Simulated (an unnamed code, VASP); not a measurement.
**TiO2 in VASP and in the unnamed code**

INCAR

```
SYSTEM = TiO2
PREC     = Accurate       ! precision mode
ENCUT    = 520            ! plane-wave cutoff, eV
EDIFF    = 1E-6           ! SCF threshold, eV
ISMEAR   = 0              ! smearing method
SIGMA    = 0.05           ! smearing width, eV
LREAL    = .FALSE.        ! projectors in reciprocal space
LASPH    = .TRUE.         ! aspherical terms in the spheres
NELM     = 150            ! most SCF steps
ALGO     = Normal         ! electronic algorithm
ISIF     = 2              ! what is computed and relaxed
LWAVE    = .FALSE.        ! write WAVECAR
LCHARG   = .FALSE.        ! write CHGCAR
LMAXMIX  = 4              ! l up to which the mixer works
LDAU     = .TRUE.         ! DFT+U
LDAUTYPE = 2            
LDAUL    = 2 -1           ! shell
LDAUU    = 4 0            ! U, eV
LDAUJ    = 0 0          
LDAUPRINT= 1            
GGA      = PE             ! functional
NBANDS   = 33             ! bands
```

KPOINTS

```
regular mesh
0
G
  6 6 6
  0 0 0
```

File POSCAR:

```
TiO2
1.0
    2.7135409263     -2.7136163321     -0.0202485480
    2.7135409263      2.7136163321     -0.0202485480
   -2.6767287785      0.0000000000      4.9358366747
Ti O
2 4
Direct
    0.1250069486      0.8749930514      0.2500000000
    0.8749930514      0.1250069486      0.7500000000
    0.3210199348      0.0710432101      0.6420495915
    0.6789800652      0.9289567899      0.3579504085
    0.9289567899      0.6789800652      0.8579504085
    0.0710432101      0.3210199348      0.1420495915
```

Input for the unnamed code:

```yaml
crystal:
  lattice:
    - [2.7135409263, -2.7136163321, -0.020248548]
    - [2.7135409263, 2.7136163321, -0.020248548]
    - [-2.6767287785, 0.0, 4.9358366747]
  atoms:
    - { symbol: Ti, position: [0.1250069486, 0.8749930514, 0.25] }
    - { symbol: Ti, position: [0.8749930514, 0.1250069486, 0.75] }
    - { symbol: O, position: [0.3210199348, 0.0710432101, 0.6420495915] }
    - { symbol: O, position: [0.6789800652, 0.9289567899, 0.3579504085] }
    - { symbol: O, position: [0.9289567899, 0.6789800652, 0.8579504085] }
    - { symbol: O, position: [0.0710432101, 0.3210199348, 0.1420495915] }
basis:
  ecutwfc: 520.0
kpoints:
  mp_grid: { grid: [6, 6, 6] }
hamiltonian:
  xc: pbe
  pseudopotentials: { kind: paw, paw: { folder: soft_1 } }
  hubbard: { sites: [{ species: Ti, l: d, u_eff: 4.0 }] }
scf:
  occupations: { method: gaussian, width: 0.05 }
output:
  forces: true
  stress: true
  eigenvalues: true
```

Alike in both runs: task single point; functional PBE; k mesh 6 × 6 × 6; occupations gaussian, width 0.05 eV; no spin polarisation; Hubbard terms Ti d U = 4.0 eV.

|  | VASP | unnamed code |
| --- | --- | --- |
| version | VASP 6.6.1 | unnamed code |
| potentials or method | VASP PAW PBE potentials, release 64 (Ti_sv, O) | scalar-relativistic, plane waves, PAW |
| plane-wave cutoff (eV) | 520 | 520 |
| valence electrons in the cell | 48 | 48 |

```tsv
	VASP	unnamed code	unnamed code less VASP
gap on the k mesh at the Fermi level (eV)	2.76	2.77	+0.007
least direct gap on the mesh (eV)	2.98	2.96	-0.013
pressure (GPa)	6.8	2.7	-4.11
traceless stress, the component that is largest in VASP (GPa)	10.25	9.68	-0.575
rms of the force components (eV/Å)	0.814	0.710	-0.1040
```

The programs project onto different local orbitals, so the same U acts differently, and such runs can settle in different states. Atom by atom the forces differ by 0.104 eV/Å (rms over components).

Run times:

- unnamed code: 8 s of wall time on 4 threads of an Arm Neoverse N1, started by `dft run input.yaml --threads 4 --pin off --max-ram 8192MiB --backend cpu --events-out ev --progress --plain --runs-dir out`.

Each time is that of a single run on a shared host, so it is rough. A run may also have computed things that aren't shown. The unnamed code was a development build.
